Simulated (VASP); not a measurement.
Set up this calculation in VASP 6.6.1, as the native input.

| Quantity | Value |
| --- | --- |
| Task | single point |
| Functional | PBE |
| Potentials or basis | VASP PAW PBE potentials, release 64 (Bi_d, O) |
| Cutoff | 520 eV |
| k mesh | 6 × 6 × 6 |
| Occupations | gaussian, width 0.1 eV |
| Spin | no spin polarisation |
| Dipole correction | no |
| Further INCAR settings | ALGO = Fast; EDIFF = 1e-06; NBANDS = 41 |

The structure of Bi4O lies in POSCAR:

```
Bi4O
1.0
    3.5490145246      2.0490244912      3.0122592121
   -3.5490145246      2.0490244912      3.0122592121
    0.0000000000     -4.0980489823      3.0122592121
Bi O
4 1
Direct
    0.5000000000      0.5000000000      0.0000000000
    0.0000000000      0.5000000000      0.5000000000
    0.5000000000      0.0000000000      0.5000000000
    0.0000000000      0.0000000000      0.0000000000
    0.5000000000      0.5000000000      0.5000000000
```

The cell was generated, and may not be a known phase.

The input as run:

INCAR

```
SYSTEM = Bi4O
ALGO = Fast ; EDIFF = 1E-6
ENCUT = 520 ; GGA = PE
ISIF = 2 ; ISMEAR = 0
LASPH = .True. ; LCHARG = .False.
LREAL = .False. ; LWAVE = .False.
NBANDS = 41 ; NELM = 100
PREC = Accurate ; SIGMA = 0.1
```

KPOINTS

```
k-points
0
Gamma
  6 6 6
  0 0 0
```

Potentials or basis: VASP PAW PBE potentials, release 64 (Bi_d, O).

Launch:

```sh
$ cat potpaw_PBE.64/Bi_d/POTCAR potpaw_PBE.64/O/POTCAR > POTCAR
$ mpirun -np 1 vasp_std > vasp.out
```

Results of the run:

```yaml
Pressure: 0.0 GPa
Band_gap_on_the_k_mesh: zero (bands 33 and 34 overlap by 3.69 eV)
```

Caveat: spin-orbit coupling is left out, which moves the levels of the heavy elements.

Wall time 3 min on 1 thread of Oxide Virtual Turin-like Processor (shared host), peak memory 0.28 GiB.
